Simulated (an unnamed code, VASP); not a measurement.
## Si2Br3 in VASP and in the unnamed code

```xyz
5
Lattice="4.4512 0.0000 0.0000 0.0000 4.4512 0.0000 0.0000 0.0000 7.6705" Properties=species:S:1:pos:R:3 pbc="T T T"
Si    0.0000    0.0000    3.8353
Si    2.2256    2.2256    3.8353
Br    0.0000    0.0000    0.0000
Br    0.0000    2.2256    0.0000
Br    2.2256    0.0000    0.0000
```

Alike in both runs: task relaxation of cell and atoms; functional PBE; k mesh 4 × 4 × 2; occupations gaussian, width 0.1 eV; no spin polarisation.

|  | VASP | unnamed code |
| --- | --- | --- |
| version | VASP 6.6.1 | unnamed code |
| potentials or method | VASP PAW PBE potentials, release 64 (Si, Br) | scalar-relativistic, plane waves, PAW |
| plane-wave cutoff (eV) | 600 | 420 |
| valence electrons in the cell | 29 | 29 |

|  | VASP | unnamed code | unnamed code less VASP |
| --- | --- | --- | --- |
| gap on the k mesh at the Fermi level, each at its own relaxed structure (eV) | none | none | - |
| relaxed volume (Å³/atom) | 32.91 | 33.89 | +0.977 |
| relaxed length of the cell vector where the two differ most in proportion (Å) | 6.128 | 5.067 | -1.0604 |

A gap of «none» marks a metal or a gap that the smearing closes. One of these differences is far larger than is usual between the two programs; its cause wasn't traced.

The k mesh is coarse, so the values compare programs but aren't converged.

Time and hardware:

|  | VASP | unnamed code |
| --- | --- | --- |
| wall time | not given | 120 s |
| run on | 1 core | 1 thread |
| processor | Intel Xeon 8259CL | Intel Xeon at 2.5 GHz (Skylake/Cascade Lake) |
| launch command | `mpirun -np 1 vasp_std > vasp.out` | `dft run input.yaml --threads 1 --pin off --max-ram 2560MiB --backend cpu --events-out ev --progress --plain --runs-dir out` |

Each time is that of a single run on a shared host, so it is rough. The unnamed code's time covers its whole relaxation, of 20 steps. The unnamed code was a development build. These times show the scale of the cost.
